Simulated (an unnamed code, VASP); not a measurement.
## Two plane-wave programs on KAs3

```xyz
4
Lattice="4.4596 0.0000 0.0000 0.0000 4.4596 0.0000 0.0000 0.0000 4.4596" Properties=species:S:1:pos:R:3 pbc="T T T"
K     0.0000    0.0000    0.0000
As    0.0000    2.2298    2.2298
As    2.2298    0.0000    2.2298
As    2.2298    2.2298    0.0000
```

Alike in both runs: functional PBE; k mesh 10 × 10 × 10; occupations gaussian, width 0.1 eV; no spin polarisation.

The unnamed code relaxed the structure, and its values are those at the end. VASP's run is a single point on that final structure, the one shown.

|  | VASP | unnamed code |
| --- | --- | --- |
| version | VASP 6.6.1 | unnamed code |
| potentials or method | VASP PAW PBE potentials, release 64 (K_sv, As) | scalar-relativistic, plane waves, PAW |
| plane-wave cutoff (eV) | 520 | 420 |
| valence electrons in the cell | 24 | 54 |

|  | VASP | unnamed code | unnamed code less VASP |
| --- | --- | --- | --- |
| gap on the k mesh at the Fermi level (eV) | none | none | - |
| pressure (GPa) | 0.1 | 0.0 | -0.15 |

A gap of «none» marks a metal or a gap that the smearing closes. VASP's potentials hold 24 valence electrons a cell and the unnamed code's 54, so a difference there can come from the potentials and not from the codes.

Run times:

- unnamed code: 41 s of wall time on 1 thread of an Arm Neoverse V1, started by `dft run input.yaml --threads 1 --pin off --max-ram 2560MiB --backend cpu --events-out ev --progress --plain --runs-dir out`.

Each run was timed once on a shared host, so it is rough. The unnamed code's time covers its whole relaxation, of 4 steps. The unnamed code was a development build. These times show the scale of the cost.
